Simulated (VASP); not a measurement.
A run of VASP 6.6.1:

INCAR

```
ALGO = Fast
EDIFF = 1E-7
ENCUT = 520
GGA = PS
ISIF = 2
ISMEAR = 0
LASPH = True
LCHARG = True
LELF = True
LREAL = False
LVHAR = True
LWAVE = False
NBANDS = 13
NELM = 100
PREC = Accurate
SIGMA = 0.15
```

Contents of KPOINTS:

```
k-points
0
Gamma
  20 20 20
```

The input POSCAR:

```
W
1.0
    0.0000000000      2.0604500000      1.9995500000
    2.0604500000      0.0000000000      1.9995500000
    2.0604500000      2.0604500000      0.0000000000
W
1
Direct
    0.0000000000      0.0000000000      0.0000000000
```

Potentials or basis: VASP PAW PBE potentials, release 64 (W_sv).

Launch:

```bash
$ cat potpaw_PBE.64/W_sv/POTCAR > POTCAR
$ mpirun -np 1 vasp_std > vasp.out
```

Hardware: 1 thread of Intel(R) Xeon(R) Platinum 8259CL CPU @ 2.50GHz (Skylake/Cascade Lake), with other jobs on the host.

Question: Estimate the wall time of this run.

Answer: Wall time 2 min on 1 thread of Intel(R) Xeon(R) Platinum 8259CL CPU @ 2.50GHz (Skylake/Cascade Lake) (shared host), peak memory 0.25 GiB. Counts: scf iterations 15, k points 641.
